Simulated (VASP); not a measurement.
A run of VASP 6.6.1:

The input INCAR:

```
SYSTEM = BN
PREC = Accurate
ENCUT = 520
EDIFF = 1E-6
ISMEAR = -1
SIGMA = 0.02
LREAL = .False.
LASPH = .True.
NELM = 80
ALGO = Normal
ISIF = 2
LWAVE = .False.
LCHARG = .False.
GGA = PS
NBANDS = 16
```

File KPOINTS:

```
regular mesh
0
Gamma
  11 11 4
  0 0 0
```

POSCAR

```
BN
1.0
    2.5039917043     -0.0375598756     -0.0375598756
   -1.2845236586      2.1873003646     -0.0137478686
   -0.0999180000     -0.0999180000      6.6612000000
B N
2 2
Direct
    0.3333333333      0.6666666667      0.2500000000
    0.6666666667      0.3333333333      0.7500000000
    0.3333333333      0.6666666667      0.7500000000
    0.6666666667      0.3333333333      0.2500000000
```

Potentials or basis: VASP PAW PBE potentials, release 64 (B, N).

The run is started by

```sh
$ cat potpaw_PBE.64/B/POTCAR potpaw_PBE.64/N/POTCAR > POTCAR
$ mpirun -np 1 vasp_std > vasp.out
```

Hardware: 1 thread of Intel(R) Xeon(R) Platinum 8488C (Sapphire Rapids) (shared host).

Q: How long does it take, and how much memory?

A: Run time: 68 s on 1 thread of Intel(R) Xeon(R) Platinum 8488C (Sapphire Rapids), with other jobs on the host, peak memory 0.23 GiB. Counts: scf iterations 13, k points 243.
